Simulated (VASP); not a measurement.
# KF: single point with PBE

The system is KF.

```
K F
1.0
     0.00000    2.71054    3.01547
     2.75797    0.00000    3.01547
     2.75797    2.71054    0.00000
K F
1 1
Cartesian
  0.0000 0.0000 0.0000
  2.7580 2.7105 3.0155
```

This cell differs from its parent crystal: normal strain along x +0.0175, normal strain along z +0.1125.

* Program: VASP 6.6.1
* Task: single point
* Functional: PBE
* Potentials or basis: VASP PAW PBE potentials, release 64 (K_sv, F)
* Cutoff: 520 eV
* k mesh: 8 × 8 × 8
* Occupations: gaussian, width 0.05 eV
* Spin: no spin polarisation
* Dipole correction: no
* Further INCAR settings: ALGO = Normal; EDIFF = 1e-06; NBANDS = 15

- Pressure: -2.3 GPa
- Band gap on the k mesh: 5.32 eV

Stress tensor (GPa, compression positive):
```
-2.02  0.00  0.00
 0.00 -1.46  0.00
 0.00  0.00 -3.30
```

Levels at points of the mesh, in eV from the valence-band top:
```
           k point  band 4  band 5  band 6  band 7  band 8  band 9  band 10  band 11  band 12  band 13
(0.00, 0.00, 0.00)   -9.96   -9.95   -0.06   -0.02    0.00    5.32     9.89    10.34    10.41    11.28
(0.50, 0.00, 0.00)  -10.03   -9.95   -0.67   -0.29   -0.26    8.31     9.39    11.06    11.58    13.08
(0.50, 0.50, 0.00)  -10.05  -10.04   -0.36   -0.07   -0.06    8.21     9.37     9.92    12.79    13.11
(0.50, 0.00, 0.50)  -10.15  -10.13   -0.22   -0.14   -0.11    7.89     9.45    10.89    12.66    12.83
(0.00, 0.50, 0.50)  -10.13  -10.11   -0.25   -0.14   -0.08    7.96     9.41    10.73    12.65    12.78
```

It took 100 s on 1 thread of Intel(R) Xeon(R) Platinum 8259CL CPU @ 2.50GHz (Skylake/Cascade Lake), on a shared host, peak memory 0.2 GiB.

Caveat: the cell differs from its parent crystal (normal strain along x +0.0175, normal strain along z +0.1125). A k mesh can miss the band edges.
